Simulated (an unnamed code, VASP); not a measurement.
# Two plane-wave programs on W16CO

INCAR

```
PREC     = Accurate       # precision mode
ENCUT    = 520            # plane-wave cutoff, eV
EDIFF    = 1E-7           # SCF threshold, eV
ISMEAR   = 0              # smearing method
SIGMA    = 0.1            # smearing width, eV
LREAL    = Auto         
LASPH    = T              # aspherical terms in the spheres
NELM     = 100            # most SCF steps
ALGO     = Normal         # electronic algorithm
ISIF     = 2              # what is computed and relaxed
LWAVE    = F              # write WAVECAR
LCHARG   = F              # write CHGCAR
LDIPOL   = T            
IDIPOL   = 3            
DIPOL    = 0.5 0.5 0.307
GGA      = PE             # functional
NBANDS   = 132            # bands
```

The input KPOINTS:

```
Automatic mesh
0
Gamma
  4 4 1
```

File POSCAR:

```
W16CO
1.0
    6.3673983408      0.0000000000      0.0000000000
    0.0000000000      6.3673983408      0.0000000000
    0.0000000000      0.0000000000     22.6425775155
W C O
16 1 1
Direct
    0.2500000000      0.2500000000      0.1766583331
    0.2500000000      0.7500000000      0.1766583331
    0.7500000000      0.2500000000      0.1766583331
    0.7500000000      0.7500000000      0.1766583331
    0.0000000000      0.0000000000      0.2469617067
    0.0000000000      0.5000000000      0.2469617067
    0.5000000000      0.0000000000      0.2469617067
    0.5000000000      0.5000000000      0.2469617067
    0.2500000000      0.2500000000      0.3202031065
    0.2500000000      0.7500000000      0.3202031065
    0.7500000000      0.2500000000      0.3202031065
    0.7500000000      0.7500000000      0.3202031065
    0.0000000000      0.0000000000      0.3816958343
    0.0000000000      0.5000000000      0.3816958343
    0.5000000000      0.0000000000      0.3816958343
    0.5000000000      0.5000000000      0.3816958343
    0.0000000000      0.0000000000      0.4832743758
    0.0333408910      0.0333408910      0.5327596412
```

Input for the unnamed code:

```yaml
crystal:
  lattice:
    - [6.3673983408, 0.0, 0.0]
    - [0.0, 6.3673983408, 0.0]
    - [0.0, 0.0, 22.6425775155]
  atoms:
    - { symbol: W, position: [0.25, 0.25, 0.1766583331] }
    - { symbol: W, position: [0.25, 0.75, 0.1766583331] }
    - { symbol: W, position: [0.75, 0.25, 0.1766583331] }
    - { symbol: W, position: [0.75, 0.75, 0.1766583331] }
    - { symbol: W, position: [0.0, 0.0, 0.2469617067] }
    - { symbol: W, position: [0.0, 0.5, 0.2469617067] }
    - { symbol: W, position: [0.5, 0.0, 0.2469617067] }
    - { symbol: W, position: [0.5, 0.5, 0.2469617067] }
    - { symbol: W, position: [0.25, 0.25, 0.3202031065] }
    - { symbol: W, position: [0.25, 0.75, 0.3202031065] }
    - { symbol: W, position: [0.75, 0.25, 0.3202031065] }
    - { symbol: W, position: [0.75, 0.75, 0.3202031065] }
    - { symbol: W, position: [0.0, 0.0, 0.3816958343] }
    - { symbol: W, position: [0.0, 0.5, 0.3816958343] }
    - { symbol: W, position: [0.5, 0.0, 0.3816958343] }
    - { symbol: W, position: [0.5, 0.5, 0.3816958343] }
    - { symbol: C, position: [0.0, 0.0, 0.4832743758] }
    - { symbol: O, position: [0.033340891, 0.033340891, 0.5327596412] }
basis:
  ecutwfc: 420
kpoints:
  mp_grid: { grid: [4, 4, 1] }
hamiltonian:
  xc: pbe
  pseudopotentials: { kind: paw, paw: { folder: soft_1 } }
scf:
  occupations: { method: gaussian, width: 0.1 }
output:
  forces: true
  eigenvalues: true
  write_density: true
  write_potential: true
  elf: true
  volumetric_format: npy
efield:
  axis: 3
  dipole_correction: true
  ramp_width: 0.04
```

Alike in both runs: task single point; functional PBE; k mesh 4 × 4 × 1; occupations gaussian, width 0.1 eV; no spin polarisation.

```csv
,VASP,unnamed code
version,VASP 6.6.1,unnamed code
potentials or method,"VASP PAW PBE potentials, release 64 (W_sv, C, O)","scalar-relativistic, plane waves, PAW"
plane-wave cutoff (eV),520,420
valence electrons in the cell,234,234
```

|  | VASP | unnamed code | unnamed code less VASP |
| --- | --- | --- | --- |
| gap on the k mesh at the Fermi level (eV) | none | none | - |
| rms of the force components (eV/Å) | 0.938 | 0.915 | -0.0232 |

Atom by atom the forces differ by 0.151 eV/Å (rms over components). A gap of «none» marks a metal or a gap that the smearing closes. With one functional, cell and mesh, what is left measures potentials, basis and numerics. The unnamed code's warnings: xc potential rough in thin density.

Neither program's run includes spin-orbit coupling.

Cost of the runs:

|  | unnamed code | VASP |
| --- | --- | --- |
| wall time | 38 s | not given |
| run on | 8 threads | 1 core |
| processor | Arm Neoverse N1 | Intel Xeon 8481C |
| launch command | `dft run input.yaml --threads 8 --pin off --max-ram 22528MiB --backend cpu --events-out ev --progress --plain --runs-dir out` | `mpirun -np 1 vasp_std > vasp.out` |

Each run was timed once on a host shared with other jobs, which can slow it. A run may also have computed things that aren't shown. The unnamed code was a development build. These times show the scale of the cost.
